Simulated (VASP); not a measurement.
# CuO (C2/c) in VASP: relaxation of cell and atoms with PBE

Aim: the relaxation of cell and atoms of CuO with PBE.

All numbers are computed with VASP 6.6.1; they aren't measurements. Logs are shortened: lines on timing, memory, paths and dates and some standing lists are left out, and cuts for length are marked.

## Step 1: The cell of the first run

The typed cell holds 4 atoms: a = 2.949 Å, b = 2.949 Å, c = 5.151 Å, α = 90.01°, β = 90.01°, γ = 89.85°.

## Step 2: Relaxation of cell and atoms, PBE

INCAR reads:

```
SYSTEM = CuO
PREC = Accurate
ENCUT = 600
EDIFF = 1E-6
ISMEAR = 0
SIGMA = 0.1
LREAL = .False.
LASPH = .True.
NELM = 100
ALGO = Normal
ISIF = 3
LWAVE = .False.
LCHARG = .False.
GGA = PE
IBRION = 2
NSW = 100
EDIFFG = -0.005
KPAR = 4
```

KPOINTS reads:

```
regular mesh
0
Gamma
  14 14 8
  0 0 0
```

POSCAR reads:

```
CuO
1.0
    2.0814198478     -2.0824189921      0.1629648055
    2.0814198478      2.0824189921      0.1629648055
   -0.4035310781      0.0000000000      5.1352739965
Cu O
2 2
Direct
    0.0000000000      0.5000000000      0.0000000000
    0.5000000000      0.0000000000      0.5000000000
    0.5000828519      0.4999171481      0.2500000000
    0.4999171481      0.5000828519      0.7500000000
```

Potentials or basis: VASP PAW PBE potentials, release 64 (Cu, O).

The run is started by

```sh
$ cat potpaw_PBE.64/Cu/POTCAR potpaw_PBE.64/O/POTCAR > POTCAR
$ mpirun -np 4 vasp_std > vasp.out
```

OUTCAR:

```text
SYSTEM = CuO
   PREC = Accurate
   ENCUT = 600
   EDIFF = 1E-6
   ISMEAR = 0
   LREAL = .False.
   LASPH = .True.
   NELM = 100
   ISIF = 3
   GGA = PE
   IBRION = 2
   NSW = 100
   EDIFFG = -0.005

 ion  position               nearest neighbor table
   1  0.000  0.500  0.000-   3 1.96   4 1.96   4 1.96   3 1.96
   2  0.500  0.000  0.500-   4 1.96   3 1.96   4 1.96   3 1.96
   3  0.500  0.500  0.250-   2 1.96   1 1.96   2 1.96   1 1.96
   4  0.500  0.500  0.750-   1 1.96   2 1.96   2 1.96   1 1.96

  LATTYP: Found a base centered monoclinic cell.
 ALAT       =     4.1755795337
 B/A-ratio  =     0.9974275308
 C/A-ratio  =     1.2336262164
 COS(beta)  =    -0.0002834803

  Lattice vectors:

 A1 = (   2.0814198478,  -2.0824189921,   0.1629648055)
 A2 = (   2.0814198478,   2.0824189921,   0.1629648055)
 A3 = (  -0.4035310781,   0.0000000000,   5.1352739965)

Analysis of symmetry for initial positions (statically):
=====================================================================
 Subroutine PRICEL returns:
 Original cell was already a primitive cell.

 Routine SETGRP: Setting up the symmetry group for a
 base centered monoclinic supercell.

 Subroutine GETGRP returns: Found  4 space group operations
 (whereof  2 operations were pure point group operations)
 out of a pool of  4 trial point group operations.

The static configuration has the point symmetry S_2 .
 The point group associated with its full space group is C_2h.

Analysis of symmetry for dynamics (positions and initial velocities):
=====================================================================
 Subroutine PRICEL returns:
 Original cell was already a primitive cell.

 Routine SETGRP: Setting up the symmetry group for a
 base centered monoclinic supercell.

 Subroutine GETGRP returns: Found  4 space group operations
 (whereof  2 operations were pure point group operations)
 out of a pool of  4 trial point group operations.

The dynamic configuration has the point symmetry S_2 .
 The point group associated with its full space group is C_2h.

 Subroutine INISYM returns: Found  4 space group operations
 (whereof  2 operations are pure point group operations),
 and found     1 'primitive' translations

----------------------------------------------------------------------------------------

                                     Primitive cell

  volume of cell :      44.7904

  direct lattice vectors                    reciprocal lattice vectors
     2.081419848 -2.082418992  0.162964806     0.238751730 -0.240105378  0.018761169
     2.081419848  2.082418992  0.162964806     0.238751730  0.240105378  0.018761169
    -0.403531078  0.000000000  5.135273996    -0.015153283  0.000000000  0.193540828

  length of vectors
     2.948785338  2.948785338  5.151104382     0.339123816  0.339123816  0.194133135

  position of ions in fractional coordinates (direct lattice)
     0.000000000  0.500000000  0.000000000
     0.500000000  0.000000000  0.500000000
     0.500082852  0.499917148  0.250000000
     0.499917148  0.500082852  0.750000000

  ion indices of the primitive-cell ions
   primitive index   ion index
                 1           1
                 2           2
                 3           3
                 4           4

----------------------------------------------------------------------------------------

 KPOINTS: regular mesh

Automatic generation of k-mesh.
 Grid dimensions read from file:
 generate k-points for:   14   14    8

 Generating k-lattice:

  Cartesian coordinates                     Fractional coordinates (reciprocal lattice)
     0.017053695 -0.017150384  0.001340083     0.071428571  0.000000000 -0.000000000
     0.017053695  0.017150384  0.001340083     0.000000000  0.071428571 -0.000000000
    -0.001894160  0.000000000  0.024192603     0.000000000  0.000000000  0.125000000

  Length of vectors
     0.024223130  0.024223130  0.024266642

  Shift w.r.t. Gamma in fractional coordinates (k-lattice)
     0.000000000  0.000000000  0.000000000

 Subroutine IBZKPT returns following result:
 ===========================================

 Found    429 irreducible k-points:

 Following reciprocal coordinates:
            Coordinates               Weight
  0.000000  0.000000  0.000000      1.000000
  0.071429 -0.000000  0.000000      4.000000
  0.142857  0.000000  0.000000      4.000000
  0.214286 -0.000000  0.000000      4.000000
  0.285714  0.000000 -0.000000      4.000000
  0.357143 -0.000000 -0.000000      4.000000
[... 16 lines left out ...]
  0.214286  0.142857  0.000000      4.000000
  0.285714  0.142857 -0.000000      4.000000
 [... further k-points ...]
   k-points           NKPTS =    429   k-points in BZ     NKDIM =    429   number of bands    NBANDS=     21
   number of dos      NEDOS =    301   number of ions     NIONS =      4
   total plane-waves  NPLWV =  24192
   dimension x,y,z NGX =    24 NGY =   24 NGZ =   42
   dimension x,y,z NGXF=    48 NGYF=   48 NGZF=   84
   ions per type =               2   2
   NGX,Y,Z   is equivalent  to a cutoff of  13.53, 13.53, 13.56 a.u.
   NGXF,Y,Z  is equivalent  to a cutoff of  27.06, 27.06, 27.11 a.u.
 SYSTEM =  CuO
   PREC   = accura    normal or accurate (medium, high low for compatibility)
   ISTART =      0    job   : 0-new  1-cont  2-samecut
   ICHARG =      2    charge: 1-file 2-atom 10-const
   ISPIN  =      1    spin polarized calculation?
   LNONCOLLINEAR =      F non collinear calculations
   LSORBIT =      F    spin-orbit coupling
   LASPH  =      T    aspherical Exc in radial PAW
   ENCUT  =  600.0 eV  44.10 Ry    6.64 a.u.   5.89  5.89 10.29*2*pi/ulx,y,z
   NELM   =    100;   NELMIN=  2; NELMDL= -5     # of ELM steps
   EDIFF  = 0.1E-05   stopping-criterion for ELM
   LREAL  =      F    real-space projection
   EDIFFG = -.5E-02   stopping-criterion for IOM
   NSW    =    100    number of steps for IOM
   IBRION =      2    ionic relax: 0-MD 1-quasi-New 2-CG
   NFREE  =      1    steps in history (QN), initial steepest desc. (CG)
   ISIF   =      3    stress and relaxation
   ISYM   =      2    0-nonsym 1-usesym 2-fastsym
   POTIM  = 0.5000    time-step for ionic-motion
   TEBEG  =    0.0;   TEEND  =   0.0 temperature during run
   PSTRESS=    0.0 pullay stress
   NELECT =      34.0000    total number of electrons
   NUPDOWN=      -1.0000    fix difference up-down
   EMIN   =  10.00;   EMAX   =-10.00  energy-range for DOS
   EFERMI =   0.00;   METHOD = LEGACY
   ISMEAR =     0;   SIGMA  =   0.10  broadening in eV -4-tet -1-fermi 0-gaus
   EFERMI_NEDOS =   21; number of points for ismear=-14 and -15
   IALGO  =     38    algorithm
   IMIX   =      4    mixing-type and parameters
     AMIX     =   0.40;   BMIX     =  1.00
     AMIX_MAG =   1.60;   BMIX_MAG =  1.00
  volume/ion in A,a.u.               =      11.20        75.57
  Fermi-wavevector in a.u.,A,eV,Ry     =   1.493388  2.822095 30.343829  2.230209
  Thomas-Fermi vector in A             =   2.605795
   LORBIT       =      0    0 simple, 1 ext, 2 COOP (PROOUT), +10 PAW based schemes
   GGA     = PE    functional components
   LHFCALC =     F    Hartree Fock is set to
   AEXX    =    0.0000 exact exchange contribution
   IVDW    =     0    specifies the selected vdW correction
   LEPSILON=     F    determine dielectric tensor
   LRPA    =     F    only Hartree local field effects (RPA)
 conjugate gradient relaxation of ions
 non-spin polarized calculation
 Gauss-broadening in eV      SIGMA  =   0.10
  energy-cutoff  :      600.00
  volume of cell :       44.79
 maximum number of plane-waves:      1536
   NGX = 11   NGY = 11   NGZ = 21

--------------------------------------- Ionic step        1  -------------------------------------------

 number of electron      34.0000004 magnetization

 Free energy of the ion-electron system (eV)
  ---------------------------------------------------
  ext. energy  EPLUGINS =         0.00000000
  ---------------------------------------------------
  free energy    TOTEN  =       -19.74017659 eV

  energy without entropy =      -19.72728306  energy(sigma->0) =      -19.73372983

------------------------ aborting loop because EDIFF is reached ----------------------------------------

  FORCE on cell =-STRESS in cart. coord.  units (eV):
  Direction    XX          YY          ZZ          XY          YZ          ZX
  --------------------------------------------------------------------------------------
  -------------------------------------------------------------------------------------
  Total        0.1279478      0.1370082      0.2454383      0.0000000      0.0000000     -0.0087589
  in kB        4.5767596      4.9008549      8.7794585      0.0000000      0.0000000     -0.3133107
  external PRESSURE =       6.0856910 kB  Pullay stress =       0.0000000 kB
[... 99 lines left out ...]
  energy  without entropy=      -19.7275779978  energy(sigma->0) =      -19.73403455

--------------------------------------- Ionic step        4  -------------------------------------------

 number of electron      34.0000010 magnetization

 Free energy of the ion-electron system (eV)
  ---------------------------------------------------
  ext. energy  EPLUGINS =         0.00000000
  ---------------------------------------------------
  free energy    TOTEN  =       -19.74049067 eV

  energy without entropy =      -19.72757545  energy(sigma->0) =      -19.73403306

 E-fermi :   4.7254     XC(G=0): -11.2365

 val. band max:        4.7246364635   @ k =  -0.4286   0.4286   0.3750
 cond. band min:       4.7256984573   @ k =   0.3571  -0.0000   0.1250
 fundamental gap:      0.0010619938
 Fermi energy:         4.7253503146

 k-point     1 :       0.0000    0.0000    0.0000
  band No.  band energies     occupation
      1     -14.9622      2.00000
      2     -13.6814      2.00000
      3      -3.2463      2.00000
      4      -0.6204      2.00000
      5      -0.6154      2.00000
      6       1.0610      2.00000
[... 550 lines left out ...]
      5      -0.7372      2.00000
      6      -0.4988      2.00000
[... 13 lines left out ...]
     20      10.2276      0.00000
     21      13.5513      0.00000

 [... further k-points ...]

------------------------ aborting loop because EDIFF is reached ----------------------------------------

  FORCE on cell =-STRESS in cart. coord.  units (eV):
  Direction    XX          YY          ZZ          XY          YZ          ZX
  --------------------------------------------------------------------------------------
  -------------------------------------------------------------------------------------
  Total       -0.0182620     -0.0083057      0.0022805      0.0000000      0.0000000     -0.0011167
  in kB       -0.6507998     -0.2959904      0.0812690      0.0000000      0.0000000     -0.0397965
  external PRESSURE =      -0.2885071 kB  Pullay stress =       0.0000000 kB
[... 19 lines left out ...]
  FREE ENERGIE OF THE ION-ELECTRON SYSTEM (eV)
  ---------------------------------------------------
  free  energy   TOTEN  =       -19.7404906690 eV

  energy  without entropy=      -19.7275754504  energy(sigma->0) =      -19.73403306

 reached required accuracy - stopping structural energy minimisation
```

Wall time 99 s (4 MPI ranks of Intel Xeon 6975P-C (Granite Rapids), shared host); peak memory 0.52 GiB.

What came out:

* Free energy: -19.7405 eV
* Relaxed volume: 11.24 Å³/atom
* Relaxed cell: a = 2.952 Å, b = 2.952 Å, c = 5.160 Å, α = 90.01°, β = 90.01°, γ = 89.86°
* Space group after relaxing (to 0.1 Å): P4_2/mmc (No. 131)
* Energy gained by relaxing: 0.1 meV/atom
* Ionic steps: 4
* Pressure after relaxing: 0.0 GPa
* Band gap on the k mesh: zero (bands 17 and 18 overlap by 1.18 eV)

Step by step:
| step | energy change (eV) | largest force (eV/Å) | pressure (GPa) | volume (Å³) |
| --- | --- | --- | --- | --- |
| 1 | 0.0000 | 0.0002 | 0.61 | 44.79 |
| 2 | -0.0002 | 0.0002 | -0.38 | 45.07 |
| 3 | -0.0003 | 0.0002 | 0.03 | 44.95 |
| 4 | -0.0003 | 0.0002 | -0.03 | 44.96 |

Final structure:
```
Cu O
1.0
     2.08336   -2.08451    0.16312
     2.08336    2.08451    0.16312
    -0.40424    0.00000    5.14455
Cu O
2 2
Direct
  0.00000 0.50000 0.00000
  0.50000 0.00000 0.50000
  0.50008 0.49992 0.25000
  0.49992 0.50008 0.75000
```

Caveat: semilocal functionals often make such compounds metallic where correlation or magnetic order opens a gap, which also shifts bond lengths. With open d or f shells a metallic result of PBE can be an artefact of self-interaction; +U or a hybrid may open a gap.
